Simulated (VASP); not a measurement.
# CsZn3 (Fm-3m) in VASP: single point with PBE

Aim: the single point of CsZn3 with PBE.

Program: VASP 6.6.1. These are calculated values, not measurements. Logs are shortened: lines on timing, memory, paths and dates and some standing lists are left out, and cuts for length are marked.

## Step 1: The cell of the first run

The structure is cubic, space group Fm-3m (No. 225). Conventional cell: a = 8.001 Å, b = 8.001 Å, c = 8.001 Å, α = 90.00°, β = 90.00°, γ = 90.00°. Within 4.6 Å of Cs (site symmetry m-3m) lie 14 Zn at 3.46 to 4.00 Å. Within 4.6 Å of Zn (site symmetry m-3m) lie 8 Zn at 3.46 Å and 6 Cs at 4.00 Å. Zn (site symmetry -43m) has 4 Cs at 3.46 Å and 10 Zn at 3.46 to 4.00 Å within 4.6 Å.

## Step 2: Single point, PBE

The input, INCAR:

```
SYSTEM = CsZn3
  PREC = Accurate
  ENCUT = 500
  EDIFF = 1E-6
  ISMEAR = 0
  SIGMA = 0.1
  LREAL = .False.
  LASPH = .True.
  NELM = 120
  ALGO = Normal
  ISIF = 2
  LWAVE = .False.
  LCHARG = .False.
  GGA = PE
  NBANDS = 55
  GGA_COMPAT = .False.
```

The input, KPOINTS:

```
regular mesh
0
Gamma
  6 6 6
  0 0 0
```

The input, POSCAR:

```
CsZn3
1.0
   -4.0005316687      0.0000000000     -4.0005316687
   -4.0005316687     -4.0005316687      0.0000000000
   -8.0010633373      4.0005316687      4.0005316687
Cs Zn
2 6
Direct
    0.5000000000      0.5000000000      0.5000000000
    1.0000000000      1.0000000000      1.0000000000
    0.2500000000      0.2500000000      0.2500000000
    0.7500000000      0.7500000000      0.7500000000
    0.6250000000      0.6250000000      0.1250000000
    0.1250000000      0.1250000000      0.6250000000
    0.8750000000      0.8750000000      0.3750000000
    0.3750000000      0.3750000000      0.8750000000
```

Potentials or basis: VASP PAW PBE potentials, release 64 (Cs_sv, Zn).

The run is started by

```sh
$ cat potpaw_PBE.64/Cs_sv/POTCAR potpaw_PBE.64/Zn/POTCAR > POTCAR
$ mpirun -np 1 vasp_std > vasp.out
```

OUTCAR:

```text
SYSTEM = CsZn3
   PREC = Accurate
   ENCUT = 500
   EDIFF = 1E-6
   ISMEAR = 0
   LREAL = .False.
   LASPH = .True.
   NELM = 120
   ISIF = 2
   GGA = PE

 ion  position               nearest neighbor table
   1  0.500  0.500  0.500-
   2  0.000  0.000  0.000-
   3  0.250  0.250  0.250-
   4  0.750  0.750  0.750-
   5  0.625  0.625  0.125-
   6  0.125  0.125  0.625-
   7  0.875  0.875  0.375-
   8  0.375  0.375  0.875-

  LATTYP: Found a trigonal (rhomboedric) cell.
 ALAT       =     9.7992612881
 COS(alpha) =     0.8333333333

  Lattice vectors:

 A1 = (  -4.0005316686,   4.0005316687,   8.0010633374)
 A2 = (  -4.0005316686,   8.0010633374,   4.0005316687)
 A3 = (  -8.0010633373,   4.0005316687,   4.0005316687)

Analysis of symmetry for initial positions (statically):
=====================================================================
 Subroutine PRICEL returns following result:

  LATTYP: Found a face centered cubic cell.
 ALAT       =     8.0010633373

  Lattice vectors:

 A1 = (   4.0005316686,   0.0000000000,  -4.0005316687)
 A2 = (  -0.0000000000,   4.0005316687,  -4.0005316687)
 A3 = (   4.0005316687,   4.0005316687,   0.0000000000)

   2 primitive cells build up your supercell.

 Routine SETGRP: Setting up the symmetry group for a
 trigonal (rhombohedral) supercell.

 Subroutine GETGRP returns: Found 12 space group operations
 (whereof 12 operations were pure point group operations)
 out of a pool of 12 trial point group operations.

The static configuration has the point symmetry D_3d.

Analysis of symmetry for dynamics (positions and initial velocities):
=====================================================================
 Subroutine PRICEL returns following result:

  LATTYP: Found a face centered cubic cell.
 ALAT       =     8.0010633373

  Lattice vectors:

 A1 = (   4.0005316686,   0.0000000000,  -4.0005316687)
 A2 = (  -0.0000000000,   4.0005316687,  -4.0005316687)
 A3 = (   4.0005316687,   4.0005316687,   0.0000000000)

   2 primitive cells build up your supercell.

 Routine SETGRP: Setting up the symmetry group for a
 trigonal (rhombohedral) supercell.

 Subroutine GETGRP returns: Found 12 space group operations
 (whereof 12 operations were pure point group operations)
 out of a pool of 12 trial point group operations.

The dynamic configuration has the point symmetry D_3d.

 Subroutine INISYM returns: Found 12 space group operations
 (whereof 12 operations are pure point group operations),
 and found     2 'primitive' translations

----------------------------------------------------------------------------------------

                                     Primitive cell

  volume of cell :     128.0510

  direct lattice vectors                    reciprocal lattice vectors
     4.000531669  0.000000000 -4.000531669     0.124983388 -0.124983388 -0.124983388
    -0.000000000  4.000531669 -4.000531669    -0.124983388  0.124983388 -0.124983388
     4.000531669  4.000531669  0.000000000     0.124983388  0.124983388  0.124983388

  length of vectors
     5.657606143  5.657606143  5.657606143     0.216477577  0.216477577  0.216477577

  position of ions in fractional coordinates (direct lattice)
     0.000000000  1.000000000  0.000000000
     0.500000000  0.500000000  0.500000000
     0.750000000  0.750000000  0.750000000
     0.250000000  0.250000000  0.250000000

  ion indices of the primitive-cell ions
   primitive index   ion index
                 1           1
                 2           3
                 3           5
                 4           8

----------------------------------------------------------------------------------------

 KPOINTS: regular mesh

Automatic generation of k-mesh.
 Grid dimensions read from file:
 generate k-points for:    6    6    6

 Generating k-lattice:

  Cartesian coordinates                     Fractional coordinates (reciprocal lattice)
    -0.010415282  0.010415282 -0.031245847     0.166666667  0.000000000  0.000000000
    -0.010415282 -0.031245847  0.010415282     0.000000000  0.166666667  0.000000000
    -0.010415282  0.010415282  0.010415282     0.000000000  0.000000000  0.166666667

  Length of vectors
     0.034543583  0.034543583  0.018039798

  Shift w.r.t. Gamma in fractional coordinates (k-lattice)
     0.000000000  0.000000000  0.000000000

 Subroutine IBZKPT returns following result:
 ===========================================

 Found     32 irreducible k-points:

 Following reciprocal coordinates:
            Coordinates               Weight
  0.000000  0.000000  0.000000      1.000000
  0.166667  0.000000 -0.000000      6.000000
  0.333333  0.000000 -0.000000      6.000000
  0.500000  0.000000  0.000000      3.000000
  0.166667  0.166667 -0.000000      6.000000
  0.333333  0.166667  0.000000     12.000000
[... 16 lines left out ...]
 -0.166667  0.500000  0.166667     12.000000
 -0.333333 -0.333333  0.166667      6.000000
 [... further k-points ...]
   k-points           NKPTS =     32   k-points in BZ     NKDIM =     32   number of bands    NBANDS=     55
   number of dos      NEDOS =    301   number of ions     NIONS =      8
   total plane-waves  NPLWV = 127008
   dimension x,y,z NGX =    42 NGY =   42 NGZ =   72
   dimension x,y,z NGXF=    84 NGYF=   84 NGZF=  144
   ions per type =               2   6
   NGX,Y,Z   is equivalent  to a cutoff of  12.34, 12.34, 12.21 a.u.
   NGXF,Y,Z  is equivalent  to a cutoff of  24.68, 24.68, 24.43 a.u.
 SYSTEM =  CsZn3
   PREC   = accura    normal or accurate (medium, high low for compatibility)
   ISTART =      0    job   : 0-new  1-cont  2-samecut
   ICHARG =      2    charge: 1-file 2-atom 10-const
   ISPIN  =      1    spin polarized calculation?
   LNONCOLLINEAR =      F non collinear calculations
   LSORBIT =      F    spin-orbit coupling
   LASPH  =      T    aspherical Exc in radial PAW
   ENCUT  =  500.0 eV  36.75 Ry    6.06 a.u.  10.32 10.32 17.87*2*pi/ulx,y,z
   NELM   =    120;   NELMIN=  2; NELMDL= -5     # of ELM steps
   EDIFF  = 0.1E-05   stopping-criterion for ELM
   LREAL  =      F    real-space projection
   EDIFFG = 0.1E-04   stopping-criterion for IOM
   NSW    =      0    number of steps for IOM
   IBRION =     -1    ionic relax: 0-MD 1-quasi-New 2-CG
   NFREE  =      0    steps in history (QN), initial steepest desc. (CG)
   ISIF   =      2    stress and relaxation
   ISYM   =      2    0-nonsym 1-usesym 2-fastsym
   POTIM  = 0.5000    time-step for ionic-motion
   TEBEG  =    0.0;   TEEND  =   0.0 temperature during run
   PSTRESS=    0.0 pullay stress
   NELECT =      90.0000    total number of electrons
   NUPDOWN=      -1.0000    fix difference up-down
   EMIN   =  10.00;   EMAX   =-10.00  energy-range for DOS
   EFERMI =   0.00;   METHOD = LEGACY
   ISMEAR =     0;   SIGMA  =   0.10  broadening in eV -4-tet -1-fermi 0-gaus
   EFERMI_NEDOS =   21; number of points for ismear=-14 and -15
   IALGO  =     38    algorithm
   IMIX   =      4    mixing-type and parameters
     AMIX     =   0.40;   BMIX     =  1.00
     AMIX_MAG =   1.60;   BMIX_MAG =  1.00
  volume/ion in A,a.u.               =      32.01       216.03
  Fermi-wavevector in a.u.,A,eV,Ry     =   1.155273  2.183149 18.159093  1.334656
  Thomas-Fermi vector in A             =   2.291903
   LORBIT       =      0    0 simple, 1 ext, 2 COOP (PROOUT), +10 PAW based schemes
   GGA     = PE    functional components
   LHFCALC =     F    Hartree Fock is set to
   AEXX    =    0.0000 exact exchange contribution
   IVDW    =     0    specifies the selected vdW correction
   LEPSILON=     F    determine dielectric tensor
   LRPA    =     F    only Hartree local field effects (RPA)
 non-spin polarized calculation
 Gauss-broadening in eV      SIGMA  =   0.10
  energy-cutoff  :      500.00
  volume of cell :      256.10
 maximum number of plane-waves:      6561
 NGX is ok and might be reduce to    42
   NGX = 21   NGY = 21   NGZ = 35

 number of electron      89.9999968 magnetization

 Free energy of the ion-electron system (eV)
  ---------------------------------------------------
  ext. energy  EPLUGINS =         0.00000000
  ---------------------------------------------------
  free energy    TOTEN  =        -5.11439015 eV

  energy without entropy =       -5.06163281  energy(sigma->0) =       -5.08801148

 E-fermi :   1.3528     XC(G=0):  -8.5871

 val. band max:        1.3527221766   @ k =   0.5000   0.0000   0.1667
 cond. band min:       1.3532207851   @ k =   0.1667   0.1667  -0.0000
 fundamental gap:      0.0004986085
 Fermi energy:         1.3528077615

 k-point     1 :       0.0000    0.0000    0.0000
  band No.  band energies     occupation
      1     -21.0854      2.00000
      2     -21.0784      2.00000
      3      -8.3093      2.00000
      4      -8.0791      2.00000
      5      -8.0790      2.00000
      6      -8.0593      2.00000
[... 47 lines left out ...]
     54       3.9406      0.00000
     55       3.9406      0.00000

 k-point     2 :       0.1667    0.0000   -0.0000
  band No.  band energies     occupation
      1     -21.0838      2.00000
      2     -21.0777      2.00000
      3      -8.2796      2.00000
      4      -8.1228      2.00000
      5      -8.1202      2.00000
      6      -8.0833      2.00000
[... 47 lines left out ...]
     54       4.1449      0.00000
     55       4.4231      0.00000

 k-point     3 :       0.3333    0.0000   -0.0000
  band No.  band energies     occupation
      1     -21.0801      2.00000
      2     -21.0766      2.00000
      3      -8.2238      2.00000
      4      -8.2132      2.00000
      5      -8.2075      2.00000
      6      -8.0910      2.00000
[... 1152 lines left out ...]
 k-point    23 :      -0.1667    0.5000    0.1667
  band No.  band energies     occupation
      1     -21.0772      2.00000
      2     -21.0772      2.00000
      3      -8.2642      2.00000
      4      -8.2613      2.00000
      5      -8.1422      2.00000
      6      -8.1270      2.00000
[... 47 lines left out ...]
     54       4.8903      0.00000
     55       5.0675      0.00000

 k-point    24 :      -0.3333   -0.3333    0.1667
  band No.  band energies     occupation
      1     -21.0794      2.00000
      2     -21.0774      2.00000
      3      -8.2719      2.00000
      4      -8.2655      2.00000
      5      -8.1054      2.00000
      6      -8.0974      2.00000
[... 47 lines left out ...]
     54       4.7977      0.00000
     55       4.9401      0.00000

 [... further k-points ...]
[... 5 lines left out ...]
  --------------------------------------------------------------------------------------
  -------------------------------------------------------------------------------------
  Total        0.0930586      0.0930586      0.0930586     -0.0114493      0.0114493     -0.0114493
  in kB        0.5821753      0.5821753      0.5821753     -0.0716267      0.0716267     -0.0716267
  external PRESSURE =       0.5821753 kB  Pullay stress =       0.0000000 kB

 VOLUME and BASIS-vectors are now :
 -----------------------------------------------------------------------------
  energy-cutoff  :      500.00
  volume of cell :      256.10
      direct lattice vectors                 reciprocal lattice vectors
    -4.000531669  0.000000000 -4.000531669    -0.062491694  0.062491694 -0.187475081
    -4.000531669 -4.000531669  0.000000000    -0.062491694 -0.187475081  0.062491694
    -8.001063337  4.000531669  4.000531669    -0.062491694  0.062491694  0.062491694

 POSITION                                       TOTAL-FORCE (eV/Angst)
 -----------------------------------------------------------------------------------
     -8.00106      0.00000      0.00000        -0.000000      0.000000      0.000000
      0.00000      0.00000      0.00000        -0.000000      0.000000      0.000000
     -4.00053      0.00000      0.00000        -0.000000      0.000000     -0.000000
    -12.00160      0.00000      0.00000        -0.000000      0.000000     -0.000000
     -6.00080     -2.00027     -2.00027         0.003698     -0.003698     -0.003698
     -6.00080      2.00027      2.00027         0.003698     -0.003698     -0.003698
    -10.00133     -2.00027     -2.00027        -0.003698      0.003698      0.003698
    -10.00133      2.00027      2.00027        -0.003698      0.003698      0.003698
 -----------------------------------------------------------------------------------
    total drift:                               -0.000000      0.000000     -0.000000

  FREE ENERGIE OF THE ION-ELECTRON SYSTEM (eV)
  ---------------------------------------------------
  free  energy   TOTEN  =        -5.1143901517 eV

  energy  without entropy=       -5.0616328117  energy(sigma->0) =       -5.08801148
```

Wall time 4.3 min (1 thread of AMD EPYC 9R45 (Zen 5), shared host); peak memory 0.51 GiB.

What came out:

* Free energy: -5.1144 eV
* Pressure: 0.1 GPa
* Band gap on the k mesh: zero (bands 45 and 46 overlap by 0.53 eV)

Levels at points of the mesh, in eV from the Fermi level:
```csv
k point,band 42,band 43,band 44,band 45,band 46,band 47,band 48,band 49
"(0.00, 0.00, 0.00)",-1.61,-1.36,-0.05,-0.05,-0.01,0.30,0.30,0.30
"(0.50, 0.00, 0.00)",-3.32,-2.52,-2.52,0.05,0.05,0.20,0.20,2.10
"(0.50, 0.50, 0.00)",-3.26,-3.05,-1.36,-0.05,-0.05,0.16,0.16,1.75
"(0.00, 0.00, 0.50)",-2.60,-1.06,-1.06,0.21,0.21,0.21,0.21,1.67
```

Caveat: spin-orbit coupling is left out, which moves the levels of the heavy elements.
